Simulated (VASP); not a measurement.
Set up this calculation in VASP 6.6.1, as the native input.

| Item | Value |
| --- | --- |
| Task | single point |
| Functional | PBE |
| Dispersion | D3(BJ) |
| Potentials or basis | VASP PAW PBE potentials, release 64 (Sn_d, O) |
| Cutoff | 520 eV |
| k mesh | 10 × 10 × 4 |
| Occupations | gaussian, width 0.15 eV |
| Spin | no spin polarisation |
| Dipole correction | no |
| Further INCAR settings | ALGO = Fast; EDIFF = 1e-06; NBANDS = 50 |

The structure of SnO lies in POSCAR:

```
SnO
1.0
    2.7297819431     -2.7276965705      0.0007013087
    2.6948064415      2.6981403192      0.0005673094
    0.0034648325     -0.0013199269      9.5170554312
Sn O
4 4
Direct
    0.9998667380     -0.0000742547      0.0002704921
   -0.0001272869      0.9999266614      0.5002731367
    0.5001367999      0.5000741707      0.2567295835
    0.5001298058      0.5000730843      0.7567267810
   -0.0000221454      0.5000135290      0.3773428745
    0.9999747722      0.5000134317      0.8773407280
    0.5000228886      0.9999868092      0.3796593285
    0.5000184279     -0.0000134316      0.8796570756
```

These files were run (other wordings do the same):

INCAR

```
PREC = Accurate
ENCUT = 520
EDIFF = 1E-6
ISMEAR = 0
SIGMA = 0.15
LREAL = F
LASPH = T
NELM = 100
ALGO = Fast
ISIF = 2
LWAVE = F
LCHARG = F
GGA = PE
IVDW = 12
NBANDS = 50
```

KPOINTS

```
Automatic mesh
0
Gamma
  10 10 4
```

Potentials or basis: VASP PAW PBE potentials, release 64 (Sn_d, O).

Run with:

```bash
$ cat potpaw_PBE.64/Sn_d/POTCAR potpaw_PBE.64/O/POTCAR > POTCAR
$ mpirun -np 1 vasp_std > vasp.out
```

It gave:

| Item | Value |
| --- | --- |
| Pressure | 0.2 GPa |
| Largest force | 0.079 eV/Å |
| Band gap on the k mesh | zero (bands 40 and 41 overlap by 0.01 eV) |
| Dispersion energy per atom | -0.235 eV |

Caveat: semilocal functionals underestimate gaps, and a narrow one can read as zero; spin-orbit coupling is left out, which moves the levels of the heavy elements.

It took 40 min on 1 thread of Oxide Virtual Turin-like Processor (shared host), peak memory 0.95 GiB.
